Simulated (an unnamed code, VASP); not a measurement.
## BeSiSb2: VASP beside the unnamed code

Contents of POSCAR:

```
BeSiSb2
1.0
    4.3361868088      0.0000000000      0.0000000000
    0.0000000000      4.3361868088      0.0000000000
    0.0000000000      0.0000000000      5.5360859465
Be Sb Si
1 2 1
Direct
    0.0000000000      0.0000000000      0.0000000000
    0.0000000000      0.5000000000      0.2234587141
    0.5000000000      0.0000000000      0.7765412859
    0.5000000000      0.5000000000      0.5000000000
```

INCAR.step1

```
  PREC = Accurate
  ENCUT = 520
  EDIFF = 1E-5
  ISMEAR = -1
  SIGMA = 0.02
  LREAL = False
  LASPH = True
  NELM = 100
  ALGO = Normal
  ISIF = 2
  LWAVE = True
  LCHARG = False
  NBANDS = 16
  GGA = PE
```

Contents of INCAR.step2:

```
  PREC = Accurate
  ENCUT = 520
  EDIFF = 1E-6
  ISMEAR = -1
  SIGMA = 0.02
  LREAL = False
  LASPH = True
  NELM = 100
  ALGO = Normal
  ISIF = 2
  LWAVE = False
  LCHARG = False
  GGA = PE
  LHFCALC = True
  HFSCREEN = 0.2079
  PRECFOCK = Normal
  NBANDS = 16
  ISTART = 1
```

The input KPOINTS:

```
regular mesh
0
Gamma
  4 4 4
```

Input for the unnamed code:

```yaml
crystal:
  lattice:
    - [4.3361868088, 0.0, 0.0]
    - [0.0, 4.3361868088, 0.0]
    - [0.0, 0.0, 5.5360859465]
  atoms:
    - { symbol: Be, position: [0.0, 0.0, 0.0] }
    - { symbol: Sb, position: [0.0, 0.5, 0.2234587141] }
    - { symbol: Si, position: [0.5, 0.5, 0.5] }
    - { symbol: Sb, position: [0.5, 0.0, 0.7765412859] }
kpoints:
  mp_grid: { grid: [4, 4, 4] }
  band_path:
    path:
      - [0.0, 0.0, 0.0]
      - [0.0, 0.5, 0.0]
      - [0.5, 0.5, 0.0]
      - [0.0, 0.0, 0.5]
      - [0.0, 0.5, 0.5]
      - [0.5, 0.5, 0.5]
    npoints: 1
hamiltonian:
  xc: hse06
scf:
  occupations: { method: fermi_dirac, width: 0.02 }
  n_extra_bands: 5
output:
  forces: true
  stress: true
  eigenvalues: true
```

Change from the starting cell: epitaxial_xy strain +5.2%.

Alike in both runs: task single point; functional HSE06; k mesh 4 × 4 × 4; occupations fermi-dirac, width 0.02 eV; no spin polarisation.

|  | VASP | unnamed code |
| --- | --- | --- |
| version | VASP 6.6.1 | unnamed code |
| potentials or method | VASP PAW PBE potentials, release 64 (Be, Sb, Si) | plane waves, PAW |
| plane-wave cutoff (eV) | 520 | 420 |
| valence electrons in the cell | 16 | 36 |

The unnamed code gave:

- pressure (GPa): -3.9
- rms of the force components (eV/Å): 0.011

Problem. Estimate VASP's values.

Solution. Pressure (GPa): -4.4; rms of the force components (eV/Å): 0.020.

VASP's potentials hold 16 valence electrons a cell and the unnamed code's 36, so a difference there can come from the potentials and not from the codes. The unnamed code's warnings: stress exchange threshold loose, stress scf threshold loose.

Spin-orbit coupling is off throughout.
